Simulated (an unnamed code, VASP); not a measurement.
One calculation of HfTe6Mo, two programs

```
Hf Te Mo
1.0
     0.00000    4.64621    4.64621
     4.64621    0.00000    4.64621
     4.64621    4.64621    0.00000
Hf Te Mo
1 6 1
Direct
  0.50000 0.50000 0.50000
  0.50000 0.00000 0.00000
  0.00000 0.50000 0.50000
  0.00000 0.50000 0.00000
  0.50000 0.00000 0.50000
  0.00000 0.00000 0.50000
  0.50000 0.50000 0.00000
  0.00000 0.00000 0.00000
```

Change from the starting cell: species swapped into the MnCuPt6 type (Fm-3m, No. 225).

Alike in both runs: functional PBE; k mesh 3 × 3 × 3; occupations gaussian, width 0.2 eV; no spin polarisation.

The unnamed code relaxed the structure, and its values are those at the end. VASP's run is a single point on that final structure, the one shown.

```csv
,VASP,unnamed code
version,VASP 6.6.1,unnamed code
potentials or method,"VASP PAW PBE potentials, release 64 (Hf_pv, Te, Mo_sv)","scalar-relativistic, plane waves, PAW"
plane-wave cutoff (eV),500,420
valence electrons in the cell,60,136
```

The unnamed code gave:

```
gap on the k mesh at the Fermi level (eV) : 0.17
least direct gap on the mesh (eV)         : 0.19
pressure (GPa)                            : -0.1
```

Q: Which values does VASP return?

A: gap on the k mesh at the Fermi level (eV): 0.17; least direct gap on the mesh (eV): 0.19; pressure (GPa): -0.2.

VASP's potentials hold 60 valence electrons a cell and the unnamed code's 136, so a difference there can come from the potentials and not from the codes.

Neither program's run includes spin-orbit coupling.

How long it took:

- unnamed code: 29 s of wall time on 1 thread of an Intel Xeon Platinum 8259CL (Skylake/Cascade Lake), started by `dft run input.yaml --threads 1 --pin off --max-ram 2560MiB --backend cpu --events-out ev --progress --plain --runs-dir out`.

Each time is that of a single run on a host shared with other jobs, which can slow it. The unnamed code's time covers its whole relaxation, of 5 steps. The unnamed code was a development build.
